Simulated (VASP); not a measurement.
## GaP: single point with PBE+D3(BJ)

The system is GaP, a slab with vacuum.

```
CELL_PARAMETERS angstrom
3.88121 0.00000 0.00000
-1.94060 3.36122 0.00000
0.00000 0.00000 18.29361
ATOMIC_POSITIONS crystal
Ga 0.33333 0.66667 0.26768
Ga 0.00000 0.00000 0.53864
P 0.66667 0.33333 0.24599
P 0.66667 0.33333 0.51695
```

This cell differs from its parent crystal: layers slid over each other.

```yaml
Program: VASP 6.6.1
Task: single point
Functional: PBE
Dispersion: D3(BJ)
Potentials_or_basis: VASP PAW PBE potentials, release 64 (Ga_d, P)
Cutoff: 400 eV
k_mesh: 9 × 9 × 1
Occupations: gaussian, width 0.05 eV
Spin: no spin polarisation
```

```
Largest force              : 0.046 eV/Å
Band gap on the k mesh     : 0.98 eV (least direct gap 1.39 eV)
Dispersion energy per atom : -0.155 eV
```

Forces in eV/Å, atoms in the order of the input:
```
Ga   0.000  0.000  0.046
Ga   0.000  0.000 -0.016
P    0.000  0.000  0.016
P    0.000  0.000 -0.046
```

Levels at points of the mesh, in eV from the valence-band top:
| k point | band 16 | band 17 | band 18 | band 19 | band 20 | band 21 |
| --- | --- | --- | --- | --- | --- | --- |
| (0.00, 0.00, 0.00) | -1.21 | -0.44 | -0.44 | 0.98 | 1.76 | 2.99 |

It took 110 s on 1 thread of Intel Xeon 8259CL, with other jobs on the host, peak memory 0.31 GiB.

Caveat: the cell differs from its parent crystal (layers slid over each other).
